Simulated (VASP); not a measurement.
Here is a VASP 6.6.1 calculation.

The input INCAR:

```
SYSTEM = Bi2Se3
  PREC = Accurate
  ENCUT = 520
  EDIFF = 1E-8
  ISMEAR = -1
  SIGMA = 0.03
  LREAL = .False.
  LASPH = .True.
  NELM = 60
  ALGO = Normal
  ISIF = 2
  LWAVE = .False.
  LCHARG = .False.
  GGA = PE
  LEFG = .True.
  NBANDS = 32
```

File KPOINTS:

```
Automatic mesh
0
Gamma
  6 6 6
  0 0 0
```

Contents of POSCAR:

```
Bi2Se3
1.0
    2.0714992968      1.1959806766      9.6407833000
   -2.0714992968      1.1959806766      9.6407833000
    0.0000000000     -2.3919613533      9.6407833000
Bi Se
2 3
Direct
    0.4008000000      0.4008000000      0.4008000000
    0.5992000000      0.5992000000      0.5992000000
    0.0000000000      0.0000000000      0.0000000000
    0.2117000000      0.2117000000      0.2117000000
    0.7883000000      0.7883000000      0.7883000000
```

Potentials or basis: VASP PAW PBE potentials, release 64 (Bi_d, Se).

Launch:

```bash
$ cat potpaw_PBE.64/Bi_d/POTCAR potpaw_PBE.64/Se/POTCAR > POTCAR
$ mpirun -np 1 vasp_std > vasp.out
```

(1) Estimate the band gap on the k mesh.

(2) What does it give for the pressure?

## Answers

(1) 0.26 eV.

(2) 1.9 GPa.

Caveat: the cell differs from its parent crystal (zz strain of +1 %); without QUAD_EFG the Cq values of the log hold for a quadrupole moment of 1 mb, not for the nuclei; spin-orbit coupling is left out, which moves the levels of the heavy elements.

Timing: the VASP run behind this (5 atoms in its input) took 11 min (wall time) on one MPI rank of Intel Xeon 6975P-C (Granite Rapids). The host was shared with other jobs, which can slow a run.
